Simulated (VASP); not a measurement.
# Fe (Im-3m) in VASP: notebook

Fe is run at these levels: LDA; tasks: single point.

Everything below comes from runs of VASP 6.6.1. Logs are shortened: lines on timing, memory, paths and dates and some standing lists are left out, and cuts for length are marked.

### 1 The cell of the first run

Symmetry: Im-3m, No. 229, cubic system. The conventional cell has a = 2.886 Å, b = 2.886 Å, c = 2.886 Å, α = 90.00°, β = 90.00°, γ = 90.00°. Fe (site symmetry m-3m) has 14 Fe at 2.50 to 2.89 Å within 3.3 Å.

### 2 Single point, LDA, collinear spin, ferromagnetic start

INCAR reads:

```
  PREC = Accurate
  ENCUT = 600
  EDIFF = 1E-6
  ISMEAR = -1
  SIGMA = 0.05
  LREAL = False
  LASPH = True
  NELM = 200
  ALGO = Normal
  ISIF = 2
  LWAVE = False
  LCHARG = False
  ISPIN = 2
  MAGMOM = 3.5
  LORBIT = 11
  LMAXMIX = 4
  GGA = CA
  NBANDS = 14
  GGA_COMPAT = False
```

KPOINTS reads:

```
Automatic mesh
0
Gamma
  12 12 12
```

POSCAR reads:

```
Fe
1.0
   -1.4430000000      1.4430000000      1.4430000000
    1.4430000000     -1.4430000000      1.4430000000
    1.4430000000      1.4430000000     -1.4430000000
Fe
1
Direct
    0.0000000000      0.0000000000      0.0000000000
```

Potentials or basis: VASP PAW LDA potentials, release 64 (Fe).

The run is started by

```
$ cat potpaw_LDA.64/Fe/POTCAR > POTCAR
$ mpirun -np 1 vasp_std > vasp.out
```

OUTCAR:

```text
PREC = Accurate
   ENCUT = 600
   EDIFF = 1E-6
   ISMEAR = -1
   LREAL = False
   LASPH = True
   NELM = 200
   ISIF = 2
   ISPIN = 2
   LORBIT = 11
   GGA = CA

 ion  position               nearest neighbor table
   1  0.000  0.000  0.000-

  LATTYP: Found a body centered cubic cell.
 ALAT       =     2.8860000000

  Lattice vectors:

 A1 = (  -1.4430000000,   1.4430000000,   1.4430000000)
 A2 = (   1.4430000000,  -1.4430000000,   1.4430000000)
 A3 = (   1.4430000000,   1.4430000000,  -1.4430000000)

Analysis of symmetry for initial positions (statically):
=====================================================================
 Subroutine PRICEL returns:
 Original cell was already a primitive cell.

 Routine SETGRP: Setting up the symmetry group for a
 body centered cubic supercell.

 Subroutine GETGRP returns: Found 48 space group operations
 (whereof 48 operations were pure point group operations)
 out of a pool of 48 trial point group operations.

The static configuration has the point symmetry O_h .

Analysis of symmetry for dynamics (positions and initial velocities):
=====================================================================
 Subroutine PRICEL returns:
 Original cell was already a primitive cell.

 Routine SETGRP: Setting up the symmetry group for a
 body centered cubic supercell.

 Subroutine GETGRP returns: Found 48 space group operations
 (whereof 48 operations were pure point group operations)
 out of a pool of 48 trial point group operations.

The dynamic configuration has the point symmetry O_h .

Analysis of structural, dynamic, and magnetic symmetry:
=====================================================================
 Subroutine PRICEL returns:
 Original cell was already a primitive cell.

 Routine SETGRP: Setting up the symmetry group for a
 body centered cubic supercell.

 Subroutine GETGRP returns: Found 48 space group operations
 (whereof 48 operations were pure point group operations)
 out of a pool of 48 trial point group operations.

The overall configuration has the point symmetry O_h .

 Subroutine INISYM returns: Found 48 space group operations
 (whereof 48 operations are pure point group operations),
 and found     1 'primitive' translations

----------------------------------------------------------------------------------------

                                     Primitive cell

  volume of cell :      12.0187

  direct lattice vectors                    reciprocal lattice vectors
    -1.443000000  1.443000000  1.443000000     0.000000000  0.346500347  0.346500347
     1.443000000 -1.443000000  1.443000000     0.346500347  0.000000000  0.346500347
     1.443000000  1.443000000 -1.443000000     0.346500347  0.346500347  0.000000000

  length of vectors
     2.499349315  2.499349315  2.499349315     0.490025489  0.490025489  0.490025489

  position of ions in fractional coordinates (direct lattice)
     0.000000000  0.000000000  0.000000000

  ion indices of the primitive-cell ions
   primitive index   ion index
                 1           1

----------------------------------------------------------------------------------------

 KPOINTS: Automatic mesh

Automatic generation of k-mesh.
 Grid dimensions read from file:
 generate k-points for:   12   12   12

 Generating k-lattice:

  Cartesian coordinates                     Fractional coordinates (reciprocal lattice)
     0.000000000  0.028875029  0.028875029     0.083333333  0.000000000  0.000000000
     0.028875029  0.000000000  0.028875029     0.000000000  0.083333333  0.000000000
     0.028875029  0.028875029  0.000000000     0.000000000  0.000000000  0.083333333

  Length of vectors
     0.040835457  0.040835457  0.040835457

  Shift w.r.t. Gamma in fractional coordinates (k-lattice)
     0.000000000  0.000000000  0.000000000

 Subroutine IBZKPT returns following result:
 ===========================================

 Found     72 irreducible k-points:

 Following reciprocal coordinates:
            Coordinates               Weight
  0.000000  0.000000  0.000000      1.000000
  0.083333  0.000000  0.000000     12.000000
  0.166667  0.000000  0.000000     12.000000
  0.250000  0.000000  0.000000     12.000000
  0.333333  0.000000  0.000000     12.000000
  0.416667  0.000000  0.000000     12.000000
[... 16 lines left out ...]
  0.333333  0.083333  0.083333     24.000000
  0.416667  0.083333  0.083333     12.000000
 [... further k-points ...]
   k-points           NKPTS =     72   k-points in BZ     NKDIM =     72   number of bands    NBANDS=     14
   number of dos      NEDOS =    301   number of ions     NIONS =      1
   total plane-waves  NPLWV =   8000
   dimension x,y,z NGX =    20 NGY =   20 NGZ =   20
   dimension x,y,z NGXF=    40 NGYF=   40 NGZF=   40
   ions per type =               1
   NGX,Y,Z   is equivalent  to a cutoff of  13.30, 13.30, 13.30 a.u.
   NGXF,Y,Z  is equivalent  to a cutoff of  26.61, 26.61, 26.61 a.u.
 SYSTEM =  unknown system
   PREC   = accura    normal or accurate (medium, high low for compatibility)
   ISTART =      0    job   : 0-new  1-cont  2-samecut
   ICHARG =      2    charge: 1-file 2-atom 10-const
   ISPIN  =      2    spin polarized calculation?
   LNONCOLLINEAR =      F non collinear calculations
   LSORBIT =      F    spin-orbit coupling
   LASPH  =      T    aspherical Exc in radial PAW
   ENCUT  =  600.0 eV  44.10 Ry    6.64 a.u.   4.99  4.99  4.99*2*pi/ulx,y,z
   NELM   =    200;   NELMIN=  2; NELMDL= -5     # of ELM steps
   EDIFF  = 0.1E-05   stopping-criterion for ELM
   LREAL  =      F    real-space projection
   EDIFFG = 0.1E-04   stopping-criterion for IOM
   NSW    =      0    number of steps for IOM
   IBRION =     -1    ionic relax: 0-MD 1-quasi-New 2-CG
   NFREE  =      0    steps in history (QN), initial steepest desc. (CG)
   ISIF   =      2    stress and relaxation
   ISYM   =      2    0-nonsym 1-usesym 2-fastsym
   POTIM  = 0.5000    time-step for ionic-motion
   TEBEG  =    0.0;   TEEND  =   0.0 temperature during run
   PSTRESS=    0.0 pullay stress
   NELECT =       8.0000    total number of electrons
   NUPDOWN=      -1.0000    fix difference up-down
   EMIN   =  10.00;   EMAX   =-10.00  energy-range for DOS
   EFERMI =   0.00;   METHOD = LEGACY
   ISMEAR =    -1;   SIGMA  =   0.05  broadening in eV -4-tet -1-fermi 0-gaus
   EFERMI_NEDOS =   21; number of points for ismear=-14 and -15
   IALGO  =     38    algorithm
   IMIX   =      4    mixing-type and parameters
     AMIX     =   0.40;   BMIX     =  1.00
     AMIX_MAG =   1.60;   BMIX_MAG =  1.00
  volume/ion in A,a.u.               =      12.02        81.11
  Fermi-wavevector in a.u.,A,eV,Ry     =   1.429394  2.701162 27.798962  2.043166
  Thomas-Fermi vector in A             =   2.549352
   LORBIT       =     11    0 simple, 1 ext, 2 COOP (PROOUT), +10 PAW based schemes
   GGA     = CA    functional components
   LHFCALC =     F    Hartree Fock is set to
   AEXX    =    0.0000 exact exchange contribution
   IVDW    =     0    specifies the selected vdW correction
   LEPSILON=     F    determine dielectric tensor
   LRPA    =     F    only Hartree local field effects (RPA)
 spin polarized calculation
  energy-cutoff  :      600.00
  volume of cell :       12.02
 maximum number of plane-waves:       420
   NGX =  9   NGY =  9   NGZ =  9

 number of electron       7.9999995 magnetization       2.2562683

 Free energy of the ion-electron system (eV)
  ---------------------------------------------------
  ext. energy  EPLUGINS =         0.00000000
  ---------------------------------------------------
  free energy    TOTEN  =        -9.07453644 eV

  energy without entropy =       -9.06527696  energy(sigma->0) =       -9.06990670

 E-fermi :   5.1378     XC(G=0): -13.0993

 val. band max:        5.1365594583   @ k =  -0.4167   0.4167   0.2500
 cond. band min:       5.1538836683   @ k =  -0.4167   0.5000   0.1667
 fundamental gap:      0.0173242101
 Fermi energy:         5.1378333394

 spin component 1

 k-point     1 :       0.0000    0.0000    0.0000
  band No.  band energies     occupation
      1      -3.0981      1.00000
      2       2.9246      1.00000
      3       2.9246      1.00000
      4       2.9246      1.00000
      5       4.1732      1.00000
      6       4.1732      1.00000
      7      29.4218      0.00000
      8      29.4218      0.00000
      9      29.4218      0.00000
     10      34.2061      0.00000
     11      34.2061      0.00000
     12      36.0731      0.00000
     13      36.0731      0.00000
     14      36.0731      0.00000

 k-point     2 :       0.0833    0.0000    0.0000
  band No.  band energies     occupation
      1      -2.8239      1.00000
      2       2.8525      1.00000
      3       2.9178      1.00000
      4       3.0681      1.00000
      5       4.1040      1.00000
      6       4.1791      1.00000
      7      27.6268      0.00000
      8      28.9571      0.00000
      9      29.1818      0.00000
     10      33.2033      0.00000
     11      33.2350      0.00000
     12      33.5154      0.00000
     13      35.3653      0.00000
     14      36.8531      0.00000
[... 343 lines left out ...]
      1       0.8137      1.00000
      2       1.9265      1.00000
      3       3.3801      1.00000
      4       4.2132      1.00000
      5       4.3367      1.00000
      6       6.7771      0.00000
      7      13.6626      0.00000
      8      20.5634      0.00000
      9      21.6877      0.00000
     10      30.9558      0.00000
     11      34.7519      0.00000
     12      39.0659      0.00000
     13      40.2676      0.00000
     14      46.6754      0.00000

 k-point    24 :       0.4167    0.0833    0.0833
  band No.  band energies     occupation
      1       0.8193      1.00000
      2       1.8728      1.00000
      3       3.8099      1.00000
      4       4.2409      1.00000
      5       4.3538      1.00000
      6       7.6615      0.00000
      7      12.0461      0.00000
      8      20.3064      0.00000
      9      21.3304      0.00000
     10      30.8438      0.00000
     11      34.7162      0.00000
     12      39.0130      0.00000
     13      42.6219      0.00000
     14      44.2769      0.00000

 [... further k-points ...]

 spin component 2

 k-point     1 :       0.0000    0.0000    0.0000
  band No.  band energies     occupation
      1      -2.7154      1.00000
      2       4.7874      0.99910
      3       4.7874      0.99910
      4       4.7874      0.99910
      5       6.4970      0.00000
      6       6.4970      0.00000
      7      29.5723      0.00000
      8      29.5723      0.00000
      9      29.5723      0.00000
     10      34.6687      0.00000
     11      34.6687      0.00000
     12      36.9268      0.00000
     13      36.9268      0.00000
     14      36.9269      0.00000

 k-point     2 :       0.0833    0.0000    0.0000
  band No.  band energies     occupation
      1      -2.4396      1.00000
      2       4.7023      0.99984
      3       4.7714      0.99934
      4       4.9434      0.97994
      5       6.4097      0.00000
      6       6.5038      0.00000
      7      27.9897      0.00000
      8      29.1789      0.00000
      9      29.4289      0.00000
     10      33.7391      0.00000
     11      34.0765      0.00000
     12      34.2878      0.00000
     13      35.8445      0.00000
     14      37.6238      0.00000
[... 343 lines left out ...]
      1       1.9899      1.00000
      2       3.5930      1.00000
      3       4.5416      0.99999
      4       6.4639      0.00000
      5       6.7089      0.00000
      6       8.4178      0.00000
      7      14.7746      0.00000
      8      21.1813      0.00000
      9      22.3838      0.00000
     10      31.4348      0.00000
     11      35.4573      0.00000
     12      39.4330      0.00000
     13      40.7304      0.00000
     14      47.3902      0.00000

 k-point    24 :       0.4167    0.0833    0.0833
  band No.  band energies     occupation
      1       2.1290      1.00000
      2       3.5292      1.00000
      3       4.9602      0.97217
      4       6.4940      0.00000
      5       6.7338      0.00000
      6       9.0172      0.00000
      7      13.3479      0.00000
      8      20.9171      0.00000
      9      22.0100      0.00000
     10      31.3477      0.00000
     11      35.4352      0.00000
     12      39.3278      0.00000
     13      42.9958      0.00000
     14      45.0712      0.00000

 [... further k-points ...]

------------------------ aborting loop because EDIFF is reached ----------------------------------------

  FORCE on cell =-STRESS in cart. coord.  units (eV):
  Direction    XX          YY          ZZ          XY          YZ          ZX
  --------------------------------------------------------------------------------------
  -------------------------------------------------------------------------------------
  Total       -1.9050612     -1.9050612     -1.9050612     -0.0000000     -0.0000000      0.0000000
  in kB     -253.9571999   -253.9571999   -253.9571999     -0.0000000     -0.0000000      0.0000000
  external PRESSURE =    -253.9571999 kB  Pullay stress =       0.0000000 kB

 VOLUME and BASIS-vectors are now :
 -----------------------------------------------------------------------------
  energy-cutoff  :      600.00
  volume of cell :       12.02
      direct lattice vectors                 reciprocal lattice vectors
    -1.443000000  1.443000000  1.443000000     0.000000000  0.346500347  0.346500347
     1.443000000 -1.443000000  1.443000000     0.346500347  0.000000000  0.346500347
     1.443000000  1.443000000 -1.443000000     0.346500347  0.346500347  0.000000000

 POSITION                                       TOTAL-FORCE (eV/Angst)
 -----------------------------------------------------------------------------------
      0.00000      0.00000      0.00000         0.000000     -0.000000      0.000000
 -----------------------------------------------------------------------------------
    total drift:                                0.000000     -0.000000     -0.000000

  FREE ENERGIE OF THE ION-ELECTRON SYSTEM (eV)
  ---------------------------------------------------
  free  energy   TOTEN  =        -9.0745364395 eV

  energy  without entropy=       -9.0652769573  energy(sigma->0) =       -9.06990670

 total charge

# of ion       s       p       d       tot
------------------------------------------
    1        0.465   0.484   6.223   7.172

 magnetization (x)

# of ion       s       p       d       tot
------------------------------------------
    1       -0.011  -0.032   2.279   2.235
```

It took 26 s on 1 thread of Intel Xeon 8481C, shared host; peak memory 0.14 GiB.

What came out:

| Quantity | Value |
| --- | --- |
| Free energy | -9.0745 eV |
| Pressure | -25.4 GPa |
| Net moment | 2.26 μB per cell |
| Site moments | Fe +2.23 μB |
| Valence electrons inside the program's atomic spheres | Fe 7.17 |

Caveat: the cell stands under tension.

### 3 Single point, LDA, collinear spin, ferromagnetic start

INCAR reads:

```
SYSTEM = Fe
PREC = Accurate
ENCUT = 600
EDIFF = 1E-6
ISMEAR = -1
SIGMA = 0.05
LREAL = .FALSE.
LASPH = .TRUE.
NELM = 200
ALGO = Normal
ISIF = 2
LWAVE = .FALSE.
LCHARG = .FALSE.
ISPIN = 2
MAGMOM = 3.5
LORBIT = 11
LMAXMIX = 4
GGA = CA
NBANDS = 14
GGA_COMPAT = .FALSE.
```

KPOINTS reads:

```
Automatic mesh
0
G
  12 12 12
  0 0 0
```

POSCAR is that of step 2.

Potentials or basis: VASP PAW LDA potentials, release 64 (Fe).

The run is started by

```
$ cat potpaw_LDA.64/Fe/POTCAR > POTCAR
$ mpirun -np 1 vasp_std > vasp.out
```

Run time: 44 s. Hardware: 1 thread of Intel Xeon 8481C, shared host; peak memory 0.14 GiB.

It converged, with:

```yaml
Free_energy: -9.0745 eV
Pressure: -25.4 GPa
Net_moment: 2.26 μB per cell
Site_moments: Fe +2.23 μB
Valence_electrons_inside_the_program's_atomic_spheres: Fe 7.17
```

Levels at points of the mesh, in eV from the Fermi level:
Spin up:
| k point | band 1 | band 2 | band 3 | band 4 | band 5 | band 6 | band 7 | band 8 | band 9 | band 10 |
| --- | --- | --- | --- | --- | --- | --- | --- | --- | --- | --- |
| (0.00, 0.00, 0.00) | -8.24 | -2.21 | -2.21 | -2.21 | -0.96 | -0.96 | 24.28 | 24.28 | 24.28 | 29.07 |
| (0.50, 0.00, 0.00) | -4.67 | -3.22 | -0.95 | -0.79 | 0.30 | 0.40 | 6.81 | 17.73 | 19.13 | 22.51 |
| (0.50, 0.50, 0.50) | -4.49 | -4.49 | 0.05 | 0.05 | 0.05 | 9.36 | 9.36 | 9.36 | 15.06 | 15.06 |
Spin down:
```
           k point  band 1  band 2  band 3  band 4  band 5  band 6  band 7  band 8
(0.00, 0.00, 0.00)   -7.85   -0.35   -0.35   -0.35    1.36    1.36   24.43   24.43
(0.50, 0.00, 0.00)   -3.39   -1.52    0.77    1.28    1.59    2.44    8.17   18.04
(0.50, 0.50, 0.50)   -2.87   -2.87    2.16    2.16    2.16    9.84    9.84    9.84
```

Caveat: the cell stands under tension.
